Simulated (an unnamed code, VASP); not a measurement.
# ZrS2: VASP beside the unnamed code

```
CELL_PARAMETERS angstrom
3.76659 0.00000 0.00000
-1.88329 3.26196 0.00000
0.00000 0.00000 5.78363
ATOMIC_POSITIONS crystal
Zr 0.00000 0.00000 0.00000
S 0.66667 0.33333 0.75814
S 0.33333 0.66667 0.24186
```

Change from the starting cell: epitaxial_xy strain +2.5%.

Alike in both runs: task single point; functional HSE06; k mesh 6 × 6 × 4; no spin polarisation.

|  | VASP | unnamed code |
| --- | --- | --- |
| version | VASP 6.6.1 | unnamed code |
| potentials or method | VASP PAW PBE potentials, release 64 (Zr_sv, S) | plane waves, PAW |
| plane-wave cutoff (eV) | 400 | 420 |
| occupations | gaussian, width 0.01 eV | fixed |
| valence electrons in the cell | 24 | 24 |

```tsv
	VASP	unnamed code	unnamed code less VASP
gap on the k mesh at the Fermi level (eV)	1.79	1.80	+0.003
pressure (GPa)	-2.5	-2.4	+0.10
traceless stress, the component that is largest in VASP (GPa)	3.04	2.99	-0.044
rms of the force components (eV/Å)	0.085	0.087	+0.0020
```

Atom by atom the forces differ by 0.002 eV/Å (rms over components). The unnamed code's warnings: stress exchange threshold loose, stress scf threshold loose.

Time and hardware:

- unnamed code: 50 s of wall time on 4 threads of an Arm Neoverse V1, started by `dft run input.yaml --threads 4 --pin off --max-ram 5529MiB --backend cpu --events-out ev --progress --plain --runs-dir out`.

Each run was timed once on a shared host, so it is rough. A time includes anything else that the run computed. The unnamed code was a development build. These times show the scale of the cost.
